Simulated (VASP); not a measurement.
MnSb, 4 atoms in the cell. It takes space group P6_3/mmc (No. 194, hexagonal). The conventional cell has a = 3.916 Å, b = 3.916 Å, c = 5.304 Å, α = 90.00°, β = 90.00°, γ = 120.00°. Within 3.5 Å of Sb (site symmetry -6m2) lie 6 Mn at 2.62 Å and 6 Sb at 3.48 Å. Mn (site symmetry -3m) has 6 Sb at 2.62 Å and 2 Mn at 2.65 Å within 3.5 Å. 

| Quantity | Value |
| --- | --- |
| Program | VASP 6.6.1 |
| Task | single point |
| Functional | LDA |
| Potentials or basis | VASP PAW LDA potentials, release 64 (Sb, Mn_pv) |
| Cutoff | 520 eV |
| k mesh | 7 × 7 × 5 |
| Occupations | fermi-dirac, width 0.05 eV |
| Spin | collinear spin, ferromagnetic start |
| Starting moments | [0.0, 0.0, 4.0, 4.0] μB |
| Dipole correction | no |
| Further INCAR settings | ALGO = Normal; EDIFF = 1e-06; NBANDS = 30 |

Potentials or basis: VASP PAW LDA potentials, release 64 (Sb, Mn_pv).

The run is started by

```sh
$ cat potpaw_LDA.64/Sb/POTCAR potpaw_LDA.64/Mn_pv/POTCAR > POTCAR
$ mpirun -np 1 vasp_std > vasp.out
```

Hardware: 1 thread of Intel(R) Xeon(R) Platinum 8488C (Sapphire Rapids), on a shared host.

**Question.** How long does it take, and how much memory?

**Answer.** Run time: 94 s on 1 thread of Intel(R) Xeon(R) Platinum 8488C (Sapphire Rapids), with other jobs on the host, peak memory 0.21 GiB. Counts: scf iterations 14, k points 24.
